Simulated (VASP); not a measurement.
## GaAs (an interface model): single point with PBE

The system is GaAs (an interface model).

```
Ga As
1.0
     4.06260    0.00000    0.00000
     0.00000    9.95130    0.00000
     0.00000    0.00000   14.19553
Ga As
12 12
Direct
  0.00000 0.00590 0.99746
  0.00000 0.32393 0.33688
  0.00000 0.65038 0.16750
  0.50000 0.98388 0.25120
  0.00000 0.74761 0.49884
  0.50000 0.32478 0.08326
  0.50000 0.66906 0.41783
  0.50000 0.76628 0.74917
  0.50000 0.09273 0.57979
  0.50000 0.41077 0.91920
  0.00000 0.09189 0.83340
  0.00000 0.43278 0.66547
  0.50000 0.73559 0.24871
  0.50000 0.07356 0.08895
  0.50000 0.41645 0.41569
  0.00000 0.07315 0.33403
  0.00000 0.40192 0.17089
  0.00000 0.00022 0.50097
  0.00000 0.34311 0.82772
  0.00000 0.68107 0.66795
  0.50000 0.01475 0.74577
  0.00000 0.74874 0.00246
  0.50000 0.34352 0.58263
  0.50000 0.66792 0.91421
```

| Property | Result |
| --- | --- |
| Program | VASP 6.6.1 |
| Task | single point |
| Functional | PBE |
| Potentials or basis | VASP PAW PBE potentials, release 64 (Ga_d, As) |
| Cutoff | 400 eV |
| k mesh | 8 × 4 × 3 |
| Occupations | gaussian, width 0.05 eV |
| Spin | no spin polarisation |
| Dipole correction | no |
| Further INCAR settings | ALGO = Normal; EDIFF = 1e-06; NBANDS = 126 |

```yaml
Pressure: 0.5 GPa
Largest_force: 0.019 eV/Å
Band_gap_on_the_k_mesh: zero (bands 108 and 109 overlap by 0.10 eV)
```

Forces on the atoms (eV/Å):
```
Ga   0.000  0.003 -0.011
Ga   0.000 -0.002 -0.001
Ga   0.000  0.001 -0.002
Ga   0.000  0.002  0.003
Ga   0.000 -0.001 -0.005
Ga   0.000  0.003 -0.010
Ga   0.000  0.001  0.005
Ga   0.000 -0.001  0.002
Ga   0.000  0.002  0.001
Ga   0.000 -0.003  0.011
Ga   0.000 -0.003  0.010
Ga   0.000 -0.002 -0.003
As   0.000 -0.001 -0.003
As   0.000 -0.001  0.003
As   0.000  0.003 -0.015
As   0.000  0.005 -0.017
As   0.000 -0.004  0.000
As   0.000 -0.003  0.015
As   0.000  0.001 -0.003
As   0.000  0.001  0.003
As   0.000  0.004  0.000
As   0.000  0.011  0.016
As   0.000 -0.005  0.017
As   0.000 -0.011 -0.016
```

Stress tensor (GPa, compression positive):
```
0.88 0.00 0.00
0.00 0.62 0.01
0.00 0.01 0.00
```

Levels at points of the mesh, in eV from the Fermi level:
| k point | band 105 | band 106 | band 107 | band 108 | band 109 | band 110 | band 111 | band 112 |
| --- | --- | --- | --- | --- | --- | --- | --- | --- |
| (0.00, 0.00, 0.00) | -0.88 | -0.82 | -0.56 | -0.38 | -0.11 | 0.21 | 0.77 | 0.82 |
| (0.50, 0.00, 0.00) | -1.89 | -1.89 | -1.40 | -1.40 | 0.64 | 0.64 | 0.89 | 0.89 |
| (0.00, 0.50, 0.00) | -0.91 | -0.86 | -0.81 | -0.71 | 0.02 | 0.26 | 0.60 | 0.94 |
| (0.50, 0.50, 0.00) | -1.63 | -1.63 | -1.40 | -1.40 | 0.02 | 0.02 | 0.87 | 0.87 |

Wall time 23 min on 4 MPI ranks on Intel(R) Xeon(R) Platinum 8259CL CPU @ 2.50GHz (Skylake/Cascade Lake), with other jobs on the host, peak memory 1.2 GiB a rank.
